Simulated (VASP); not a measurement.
Input of a VASP 6.6.1 run:

POSCAR

```
Ni
1.0
   -1.3402045920      1.3402045920      1.3402045920
    1.3402045920     -1.3402045920      1.3402045920
    1.3402045920      1.3402045920     -1.3402045920
Ni
1
Direct
    0.0000000000      0.0000000000      0.0000000000
```

File INCAR.step1:

```
SYSTEM = Ni
PREC = Accurate
ENCUT = 520
ISMEAR = -1
SIGMA = 0.1
LREAL = .FALSE.
LASPH = .TRUE.
NELM = 60
NBANDS = 11
GGA = PE
ALGO = Normal
EDIFF = 1E-4
LWAVE = .TRUE.
LCHARG = .FALSE.
```

INCAR.step2

```
SYSTEM = Ni
PREC = Accurate
ENCUT = 520
EDIFF = 1E-6
ISMEAR = -1
SIGMA = 0.1
LREAL = .FALSE.
LASPH = .TRUE.
NELM = 60
ALGO = Normal
ISIF = 2
LWAVE = .FALSE.
LCHARG = .FALSE.
METAGGA = R2SCAN
LMIXTAU = .TRUE.
NBANDS = 11
ISTART = 1
```

KPOINTS

```
Automatic mesh
0
G
  18 18 18
  0 0 0
```

Potentials or basis: VASP PAW PBE potentials, release 64 (Ni).

Launch:

```sh
$ cat potpaw_PBE.64/Ni/POTCAR > POTCAR
$ cp INCAR.step1 INCAR
$ mpirun -np 1 vasp_std > vasp.out
$ cp INCAR.step2 INCAR
$ mpirun -np 1 vasp_std > vasp.out
```

Question: Estimate the pressure.

Answer: 23.3 GPa.

Question: Predict the band gap on the k mesh.

Answer: Zero (band 5 reaches 11.30 eV, above the bottom of band 6 at 9.95 eV).

Caveat: the PAW data sets were made with another functional, which shifts forces and pressure a little; the run has no spin polarisation. Spin polarisation is off, so any magnetic state and its effect on volume and gap are missing.

Run time: the r2SCAN single point behind this needed 95 s on one MPI rank of AMD EPYC 7R43 (Zen 3). The host was shared with other jobs, which can slow a run.
